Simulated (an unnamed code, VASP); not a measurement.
**Y3F: VASP beside the unnamed code**

```
Y F
1.0
     4.44224    0.00000    0.00000
     0.00000    4.44224    0.00000
     0.00000    0.00000    4.39658
Y F
3 1
Direct
  0.00000 0.50000 0.50000
  0.50000 0.00000 0.50000
  0.50000 0.50000 0.00000
  0.00000 0.00000 0.00000
```

Alike in both runs: task relaxation of cell and atoms; functional PBE; k mesh 4 × 4 × 4; occupations gaussian, width 0.1 eV; no spin polarisation.

|  | VASP | unnamed code |
| --- | --- | --- |
| version | VASP 6.6.1 | unnamed code |
| potentials or method | VASP PAW PBE potentials, release 64 (Y_sv, F), cutoff 600 eV | scalar-relativistic, plane waves, PAW |
| valence electrons in the cell | 40 | 40 |

```tsv
	VASP	unnamed code	unnamed code less VASP
gap on the k mesh at the Fermi level, each at its own relaxed structure (eV)	none	none	-
relaxed volume (Å³/atom)	27.73	27.44	-0.290
relaxed length of the cell vector where the two differ most in proportion (Å)	4.764	3.545	-1.2190
```

A gap of «none» marks a metal or a gap that the smearing closes. One of these differences is far larger than is usual between the two programs; its cause wasn't traced.

Noted on VASP's run: the volume moved by over 15 %.

How long it took:

|  | VASP | unnamed code |
| --- | --- | --- |
| wall time | not given | 24 s |
| run on | 1 core | 1 thread |
| processor | Intel Xeon 8259CL | Intel Xeon 6975P-C (Granite Rapids) |
| launch command | `mpirun -np 1 vasp_std > vasp.out` | `dft run input.yaml --threads 1 --pin off --max-ram 2560MiB --backend cpu --events-out ev --progress --plain --runs-dir out` |

Each run was timed once on a host shared with other jobs, which can slow it. The unnamed code's time covers its whole relaxation, of 17 steps. The unnamed code was a development build.
